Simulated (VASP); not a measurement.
Li2ClF: single point with PBE

The system is Li2ClF.

```
F Li Cl
1.0
     3.34315    0.00000    0.00000
     0.00000    3.34315    0.00000
     0.00000    0.00000    4.52536
F Li Cl
1 2 1
Cartesian
  0.0000 0.0000 0.0000
  0.0000 0.0000 2.2627
  1.6716 1.6716 0.0000
  1.6716 1.6716 2.2627
```

This cell differs from its parent crystal: uniaxial z strain -1.7%.

```json
{
  "Program": "VASP 6.6.1",
  "Task": "single point",
  "Functional": "PBE",
  "Potentials or basis": "VASP PAW PBE potentials, release 64 (F, Li_sv, Cl)",
  "Cutoff": "520 eV",
  "k mesh": "8 × 8 × 6",
  "Occupations": "fermi-dirac, width 0.02 eV",
  "Spin": "no spin polarisation"
}
```

```yaml
Band_gap_on_the_k_mesh: 6.63 eV
```

Levels at points of the mesh, in eV from the valence-band top:
```
           k point  band 8  band 9  band 10  band 11  band 12  band 13
(0.00, 0.00, 0.00)   -0.23   -0.02    -0.02     7.00     9.53    10.30
(0.50, 0.00, 0.00)   -1.24   -0.57    -0.04     8.90     9.72     9.88
(0.50, 0.50, 0.00)   -1.04   -0.87    -0.87     9.19    10.43    10.43
(0.00, 0.00, 0.50)   -0.70   -0.47    -0.47     9.42     9.70     9.97
(0.50, 0.00, 0.50)   -0.41   -0.20     0.00     6.63     8.75    10.76
(0.50, 0.50, 0.50)   -1.52   -1.07    -0.98     9.39     9.39    10.11
```

Run time: 36 s on 1 thread of Intel Xeon 8481C, on a shared host, peak memory 0.2 GiB.

Caveat: the cell differs from its parent crystal (uniaxial z strain -1.7%). A k mesh can miss the band edges.
